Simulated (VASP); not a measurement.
# WS2 (P6_3/mmc) in VASP: relaxation of cell and atoms with r2SCAN

Aim: the relaxation of cell and atoms of WS2 with r2SCAN.

Program: VASP 6.6.1. These are calculated values, not measurements. Logs are shortened: lines on timing, memory, paths and dates and some standing lists are left out, and cuts for length are marked.

## 1. The cell of the first run

The structure is hexagonal, space group P6_3/mmc (No. 194). Conventional cell: a = 3.184 Å, b = 3.184 Å, c = 12.978 Å, α = 90.00°, β = 90.00°, γ = 120.00°. Within 3.2 Å of W (site symmetry -6m2) lie 6 S at 2.41 Å and 6 W at 3.18 Å. Within 3.2 Å of S (site symmetry 3m) lie 3 W at 2.41 Å and 7 S at 3.12 to 3.18 Å.

## 2. Relaxation of cell and atoms, r2SCAN

Input file POSCAR:

```
WS2
1.0
    3.1842228900      0.0000000000      0.0000000000
   -1.5921114500      2.7576179200      0.0000000000
    0.0000000000      0.0000000000     12.9782823600
W S
2 4
Direct
    0.3333333300      0.6666666700      0.2500000000
    0.6666666700      0.3333333300      0.7500000000
    0.3333333300      0.6666666700      0.6298049400
    0.6666666700      0.3333333300      0.1298049400
    0.3333333300      0.6666666700      0.8701950600
    0.6666666700      0.3333333300      0.3701950600
```

Input file INCAR.step1:

```
PREC     = Accurate       # precision mode
ENCUT    = 600            # plane-wave cutoff, eV
ISMEAR   = 0              # smearing method
SIGMA    = 0.02           # smearing width, eV
LREAL    = False          # projectors in reciprocal space
LASPH    = True           # aspherical terms in the spheres
NELM     = 80             # most SCF steps
GGA      = PE             # functional
ALGO     = Normal         # electronic algorithm
EDIFF    = 1E-4           # SCF threshold, eV
LWAVE    = True           # write WAVECAR
LCHARG   = False          # write CHGCAR
```

Input file INCAR.step2:

```
PREC     = Accurate       # precision mode
ENCUT    = 600            # plane-wave cutoff, eV
EDIFF    = 1E-6           # SCF threshold, eV
ISMEAR   = 0              # smearing method
SIGMA    = 0.02           # smearing width, eV
LREAL    = False          # projectors in reciprocal space
LASPH    = True           # aspherical terms in the spheres
NELM     = 80             # most SCF steps
ALGO     = Normal         # electronic algorithm
ISIF     = 3              # what is computed and relaxed
LWAVE    = False          # write WAVECAR
LCHARG   = False          # write CHGCAR
METAGGA  = R2SCAN         # meta-GGA
LMIXTAU  = True         
IBRION   = 2              # ionic algorithm
NSW      = 100            # ionic steps
EDIFFG   = -0.005         # ionic threshold
ISTART   = 1
```

Input file KPOINTS:

```
Automatic mesh
0
Gamma
  12 12 2
```

Potentials or basis: VASP PAW PBE potentials, release 64 (W_sv, S).

Started as:

```
$ cat potpaw_PBE.64/W_sv/POTCAR potpaw_PBE.64/S/POTCAR > POTCAR
$ cp INCAR.step1 INCAR
$ mpirun -np 1 vasp_std > vasp.out
$ cp INCAR.step2 INCAR
$ mpirun -np 1 vasp_std > vasp.out
```

OUTCAR:

```text
PREC = Accurate
   ENCUT = 600
   EDIFF = 1E-6
   ISMEAR = 0
   LREAL = False
   LASPH = True
   NELM = 80
   ISIF = 3
   METAGGA = R2SCAN
   IBRION = 2
   NSW = 100
   EDIFFG = -0.005
   ISTART = 1

 ion  position               nearest neighbor table
   1  0.333  0.667  0.250-   4 2.41   6 2.41   4 2.41   6 2.41   4 2.41   6 2.41
   2  0.667  0.333  0.750-   3 2.41   5 2.41   3 2.41   5 2.41   3 2.41   5 2.41
   3  0.333  0.667  0.630-   2 2.41   2 2.41   2 2.41
   4  0.667  0.333  0.130-   1 2.41   1 2.41   1 2.41
   5  0.333  0.667  0.870-   2 2.41   2 2.41   2 2.41
   6  0.667  0.333  0.370-   1 2.41   1 2.41   1 2.41

  LATTYP: Found a hexagonal cell.
 ALAT       =     3.1842228900
 C/A-ratio  =     4.0758083866

  Lattice vectors:

 A1 = (   3.1842228900,   0.0000000000,   0.0000000000)
 A2 = (  -1.5921114500,   2.7576179200,   0.0000000000)
 A3 = (   0.0000000000,   0.0000000000,  12.9782823600)

Analysis of symmetry for initial positions (statically):
=====================================================================
 Subroutine PRICEL returns:
 Original cell was already a primitive cell.

 Routine SETGRP: Setting up the symmetry group for a
 hexagonal supercell.

 Subroutine GETGRP returns: Found 24 space group operations
 (whereof 12 operations were pure point group operations)
 out of a pool of 24 trial point group operations.

The static configuration has the point symmetry D_3d.
 The point group associated with its full space group is D_6h.

Analysis of symmetry for dynamics (positions and initial velocities):
=====================================================================
 Subroutine PRICEL returns:
 Original cell was already a primitive cell.

 Routine SETGRP: Setting up the symmetry group for a
 hexagonal supercell.

 Subroutine GETGRP returns: Found 24 space group operations
 (whereof 12 operations were pure point group operations)
 out of a pool of 24 trial point group operations.

The dynamic configuration has the point symmetry D_3d.
 The point group associated with its full space group is D_6h.

 Subroutine INISYM returns: Found 24 space group operations
 (whereof 12 operations are pure point group operations),
 and found     1 'primitive' translations

----------------------------------------------------------------------------------------

                                     Primitive cell

  volume of cell :     113.9606

  direct lattice vectors                    reciprocal lattice vectors
     3.184222890  0.000000000  0.000000000     0.314048367  0.181315910  0.000000000
    -1.592111450  2.757617920  0.000000000     0.000000000  0.362631818  0.000000000
     0.000000000  0.000000000 12.978282360     0.000000000  0.000000000  0.077051799

  length of vectors
     3.184222890  3.184222898 12.978282360     0.362631819  0.362631818  0.077051799

  position of ions in fractional coordinates (direct lattice)
     0.333333330  0.666666670  0.250000000
     0.666666670  0.333333330  0.750000000
     0.333333330  0.666666670  0.629804940
     0.666666670  0.333333330  0.129804940
     0.333333330  0.666666670  0.870195060
     0.666666670  0.333333330  0.370195060

  ion indices of the primitive-cell ions
   primitive index   ion index
                 1           1
                 2           2
                 3           3
                 4           4
                 5           5
                 6           6

----------------------------------------------------------------------------------------

 KPOINTS: Automatic mesh

Automatic generation of k-mesh.
 Grid dimensions read from file:
 generate k-points for:   12   12    2

 Generating k-lattice:

  Cartesian coordinates                     Fractional coordinates (reciprocal lattice)
     0.026170697  0.015109659  0.000000000     0.083333333  0.000000000  0.000000000
     0.000000000  0.030219318  0.000000000     0.000000000  0.083333333  0.000000000
     0.000000000  0.000000000  0.038525899     0.000000000  0.000000000  0.500000000

  Length of vectors
     0.030219318  0.030219318  0.038525899

  Shift w.r.t. Gamma in fractional coordinates (k-lattice)
     0.000000000  0.000000000  0.000000000

 Subroutine IBZKPT returns following result:
 ===========================================

 Found     38 irreducible k-points:

 Following reciprocal coordinates:
            Coordinates               Weight
  0.000000  0.000000  0.000000      1.000000
  0.083333  0.000000  0.000000      6.000000
  0.166667  0.000000  0.000000      6.000000
  0.250000  0.000000  0.000000      6.000000
  0.333333  0.000000  0.000000      6.000000
  0.416667  0.000000  0.000000      6.000000
[... 16 lines left out ...]
  0.250000  0.000000  0.500000      6.000000
  0.333333  0.000000  0.500000      6.000000
 [... further k-points ...]
   k-points           NKPTS =     38   k-points in BZ     NKDIM =     38   number of bands    NBANDS=     31
   number of dos      NEDOS =    301   number of ions     NIONS =      6
   total plane-waves  NPLWV =  84672
   dimension x,y,z NGX =    28 NGY =   28 NGZ =  108
   dimension x,y,z NGXF=    56 NGYF=   56 NGZF=  216
   ions per type =               2   4
   NGX,Y,Z   is equivalent  to a cutoff of  14.62, 14.62, 13.83 a.u.
   NGXF,Y,Z  is equivalent  to a cutoff of  29.24, 29.24, 27.67 a.u.
 SYSTEM =  unknown system
   PREC   = accura    normal or accurate (medium, high low for compatibility)
   ISTART =      1    job   : 0-new  1-cont  2-samecut
   ICHARG =      0    charge: 1-file 2-atom 10-const
   ISPIN  =      1    spin polarized calculation?
   LNONCOLLINEAR =      F non collinear calculations
   LSORBIT =      F    spin-orbit coupling
   LASPH  =      T    aspherical Exc in radial PAW
   ENCUT  =  600.0 eV  44.10 Ry    6.64 a.u.   6.36  6.36 25.92*2*pi/ulx,y,z
   NELM   =     80;   NELMIN=  2; NELMDL=  0     # of ELM steps
   EDIFF  = 0.1E-05   stopping-criterion for ELM
   LREAL  =      F    real-space projection
   EDIFFG = -.5E-02   stopping-criterion for IOM
   NSW    =    100    number of steps for IOM
   IBRION =      2    ionic relax: 0-MD 1-quasi-New 2-CG
   NFREE  =      1    steps in history (QN), initial steepest desc. (CG)
   ISIF   =      3    stress and relaxation
   ISYM   =      2    0-nonsym 1-usesym 2-fastsym
   POTIM  = 0.5000    time-step for ionic-motion
   TEBEG  =    0.0;   TEEND  =   0.0 temperature during run
   PSTRESS=    0.0 pullay stress
   NELECT =      52.0000    total number of electrons
   NUPDOWN=      -1.0000    fix difference up-down
   EMIN   =  10.00;   EMAX   =-10.00  energy-range for DOS
   EFERMI =   0.00;   METHOD = LEGACY
   ISMEAR =     0;   SIGMA  =   0.02  broadening in eV -4-tet -1-fermi 0-gaus
   EFERMI_NEDOS =   21; number of points for ismear=-14 and -15
   IALGO  =     38    algorithm
   IMIX   =      4    mixing-type and parameters
     AMIX     =   0.40;   BMIX     =  1.00
     AMIX_MAG =   1.60;   BMIX_MAG =  1.00
  volume/ion in A,a.u.               =      18.99       128.17
  Fermi-wavevector in a.u.,A,eV,Ry     =   1.260350  2.381715 21.612597  1.588481
  Thomas-Fermi vector in A             =   2.393864
   LORBIT       =      0    0 simple, 1 ext, 2 COOP (PROOUT), +10 PAW based schemes
   METAGGA = R2SCAN    functional components
   LHFCALC =     F    Hartree Fock is set to
   AEXX    =    0.0000 exact exchange contribution
   IVDW    =     0    specifies the selected vdW correction
   LEPSILON=     F    determine dielectric tensor
   LRPA    =     F    only Hartree local field effects (RPA)
 conjugate gradient relaxation of ions
 non-spin polarized calculation
 Gauss-broadening in eV      SIGMA  =   0.02
  energy-cutoff  :      600.00
  volume of cell :      113.96
 maximum number of plane-waves:      3837
 NGX is ok and might be reduce to    28
   NGX = 13   NGY = 13   NGZ = 51

--------------------------------------- Ionic step        1  -------------------------------------------

 number of electron      51.9999995 magnetization

 Free energy of the ion-electron system (eV)
  ---------------------------------------------------
  ext. energy  EPLUGINS =         0.00000000
  ---------------------------------------------------
  free energy    TOTEN  =      -140.16853479 eV

  energy without entropy =     -140.16853479  energy(sigma->0) =     -140.16853479

------------------------ aborting loop because EDIFF is reached ----------------------------------------

  FORCE on cell =-STRESS in cart. coord.  units (eV):
  Direction    XX          YY          ZZ          XY          YZ          ZX
  --------------------------------------------------------------------------------------
  -------------------------------------------------------------------------------------
  Total       -0.0551235     -0.0551235      0.0023216      0.0000000      0.0000000      0.0000000
  in kB       -0.7749835     -0.7749835      0.0326398      0.0000000      0.0000000      0.0000000
  external PRESSURE =      -0.5057757 kB  Pullay stress =       0.0000000 kB
[... 101 lines left out ...]
  FREE ENERGIE OF THE ION-ELECTRON SYSTEM (eV)
  ---------------------------------------------------
  free  energy   TOTEN  =      -140.1685551100 eV

  energy  without entropy=     -140.1685551100  energy(sigma->0) =     -140.16855511

[... ionic steps 4 to 7 ...]

--------------------------------------- Ionic step        8  -------------------------------------------

 number of electron      51.9999996 magnetization

------------------------ aborting loop because EDIFF is reached ----------------------------------------

  FORCE on cell =-STRESS in cart. coord.  units (eV):
  Direction    XX          YY          ZZ          XY          YZ          ZX
  --------------------------------------------------------------------------------------
  -------------------------------------------------------------------------------------
  Total        0.0321328      0.0321328     -0.0095623     -0.0000000      0.0000000      0.0000000
  in kB        0.4512056      0.4512056     -0.1342725     -0.0000000      0.0000000      0.0000000
  external PRESSURE =       0.2560462 kB  Pullay stress =       0.0000000 kB
[... 65 lines left out ...]
  energy  without entropy=     -140.1687344468  energy(sigma->0) =     -140.16873445

--------------------------------------- Ionic step       10  -------------------------------------------

 number of electron      51.9999998 magnetization

 Free energy of the ion-electron system (eV)
  ---------------------------------------------------
  ext. energy  EPLUGINS =         0.00000000
  ---------------------------------------------------
  free energy    TOTEN  =      -140.16878066 eV

  energy without entropy =     -140.16878066  energy(sigma->0) =     -140.16878066

 E-fermi :   6.6325     XC(G=0): -11.1353

 val. band max:        6.3150343368   @ k =   0.0000   0.0000   0.0000
 cond. band min:       7.6858418126   @ k =   0.1667   0.1667   0.0000
 fundamental gap:      1.3708074758
 Fermi energy:         6.6324678981

 k-point     1 :       0.0000    0.0000    0.0000
  band No.  band energies     occupation
      1     -70.1837      2.00000
      2     -70.1836      2.00000
      3     -33.7695      2.00000
      4     -33.7695      2.00000
      5     -33.6179      2.00000
      6     -33.6179      2.00000
[... 805 lines left out ...]
     30       8.5638      0.00000
     31       9.8217      0.00000

 [... further k-points ...]

------------------------ aborting loop because EDIFF is reached ----------------------------------------

  FORCE on cell =-STRESS in cart. coord.  units (eV):
  Direction    XX          YY          ZZ          XY          YZ          ZX
  --------------------------------------------------------------------------------------
  -------------------------------------------------------------------------------------
  Total       -0.0164880     -0.0164880      0.0230378      0.0000000     -0.0000000     -0.0000000
  in kB       -0.2306288     -0.2306288      0.3222456      0.0000000     -0.0000000     -0.0000000
  external PRESSURE =      -0.0463374 kB  Pullay stress =       0.0000000 kB
[... 21 lines left out ...]
  FREE ENERGIE OF THE ION-ELECTRON SYSTEM (eV)
  ---------------------------------------------------
  free  energy   TOTEN  =      -140.1687806612 eV

  energy  without entropy=     -140.1687806612  energy(sigma->0) =     -140.16878066

 reached required accuracy - stopping structural energy minimisation
```

Run time: 1.9 h. Hardware: 1 thread of Oxide Virtual Turin-like, shared host; peak memory 0.35 GiB.

Results:

| Item | Value |
| --- | --- |
| Free energy | -140.1688 eV |
| Relaxed volume | 19.09 Å³/atom |
| Relaxed cell | a = 3.184 Å, b = 3.184 Å, c = 13.047 Å, α = 90.00°, β = 90.00°, γ = 120.00° |
| Space group after relaxing (to 0.1 Å) | P6_3/mmc (No. 194) |
| Energy gained by relaxing | 0.0 meV/atom |
| Ionic steps | 10 |
| Pressure after relaxing | 0.0 GPa |
| Band gap on the k mesh | 1.37 eV (least direct gap 1.87 eV) |

Forces in eV/Å, atoms in the order of the input:
```
W    0.000  0.000  0.000
W    0.000  0.000  0.000
S    0.000  0.000 -0.003
S    0.000  0.000 -0.003
S    0.000  0.000  0.003
S    0.000  0.000  0.003
```

Step by step:
| step | energy change (eV) | largest force (eV/Å) | pressure (GPa) | volume (Å³) |
| --- | --- | --- | --- | --- |
| 1 | 0.0000 | 0.0133 | -0.05 | 113.96 |
| 2 | 0.0000 | 0.0097 | 0.15 | 113.86 |
| 3 | 0.0000 | 0.0029 | 0.04 | 113.92 |
| 4 | 0.0000 | 0.0078 | 0.03 | 113.95 |
| 5 | -0.0001 | 0.0195 | 0.01 | 114.04 |
| 6 | -0.0001 | 0.0151 | 0.03 | 114.00 |
| 7 | -0.0001 | 0.0132 | 0.06 | 114.03 |
| 8 | -0.0001 | 0.0125 | 0.03 | 114.10 |
| 9 | -0.0002 | 0.0071 | 0.01 | 114.25 |
| 10 | -0.0002 | 0.0029 | 0.00 | 114.54 |

Final structure:
```
W S
1.0
     3.18393    0.00000    0.00000
    -1.59197    2.75737    0.00000
     0.00000    0.00000   13.04686
W S
2 4
Direct
  0.33333 0.66667 0.25000
  0.66667 0.33333 0.75000
  0.33333 0.66667 0.63047
  0.66667 0.33333 0.13047
  0.33333 0.66667 0.86953
  0.66667 0.33333 0.36953
```

Levels at points of the mesh, in eV from the valence-band top:
| k point | band 24 | band 25 | band 26 | band 27 | band 28 | band 29 |
| --- | --- | --- | --- | --- | --- | --- |
| (0.00, 0.00, 0.00) | -1.88 | -0.91 | 0.00 | 2.54 | 2.54 | 2.54 |
| (0.50, 0.00, 0.00) | -1.92 | -1.57 | -1.47 | 2.45 | 2.48 | 2.84 |
| (0.00, 0.00, 0.50) | -2.31 | -0.31 | -0.31 | 2.54 | 2.54 | 2.54 |
| (0.50, 0.00, 0.50) | -1.97 | -1.52 | -1.52 | 2.46 | 2.46 | 2.93 |

Caveat: the PAW data sets were made with another functional, which shifts forces and pressure a little; spin-orbit coupling is left out, which moves the levels of the heavy elements.
